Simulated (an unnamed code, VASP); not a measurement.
**One calculation of MoRu2, two programs**

```
CELL_PARAMETERS angstrom
2.74420 0.00000 0.00000
-1.37210 2.37654 0.00000
0.00000 0.00000 13.36038
ATOMIC_POSITIONS crystal
Mo 0.33333 0.66667 0.90722
Mo 0.66667 0.33333 0.09278
Ru 0.33333 0.66667 0.25792
Ru 0.33333 0.66667 0.57944
Ru 0.66667 0.33333 0.42056
Ru 0.66667 0.33333 0.74208
```

Alike in both runs: functional PBE; k mesh 6 × 6 × 2; occupations gaussian, width 0.1 eV; no spin polarisation.

The unnamed code relaxed the structure, and its values are those at the end. VASP's run is a single point on that final structure, the one shown.

```csv
,VASP,unnamed code
version,VASP 6.6.1,unnamed code
potentials or method,"VASP PAW PBE potentials, release 64 (Mo_sv, Ru_pv)","scalar-relativistic, plane waves, PAW"
plane-wave cutoff (eV),520,420
valence electrons in the cell,84,92
```

|  | VASP | unnamed code | unnamed code less VASP |
| --- | --- | --- | --- |
| gap on the k mesh at the Fermi level (eV) | none | none | - |
| pressure (GPa) | 0.1 | 0.0 | -0.15 |
| rms of the force components (eV/Å) | 0.005 | 0.002 | -0.0024 |

A gap of «none» marks a metal or a gap that the smearing closes. VASP's potentials hold 84 valence electrons a cell and the unnamed code's 92, so a difference there can come from the potentials and not from the codes.

The k mesh is coarse, so the values compare programs but aren't converged.

Run times:

|  | unnamed code | VASP |
| --- | --- | --- |
| wall time | 15 s | not given |
| run on | 1 thread | 1 core |
| processor | AMD EPYC 7R13 (Zen 3) | virtual AMD Turin |
| launch command | `dft run input.yaml --threads 1 --pin off --max-ram 2560MiB --backend cpu --events-out ev --progress --plain --runs-dir out` | `mpirun -np 1 vasp_std > vasp.out` |

Each time is that of a single run on a host shared with other jobs, which can slow it. The unnamed code's time covers its whole relaxation, of 6 steps. The unnamed code was a development build. These times show the scale of the cost.
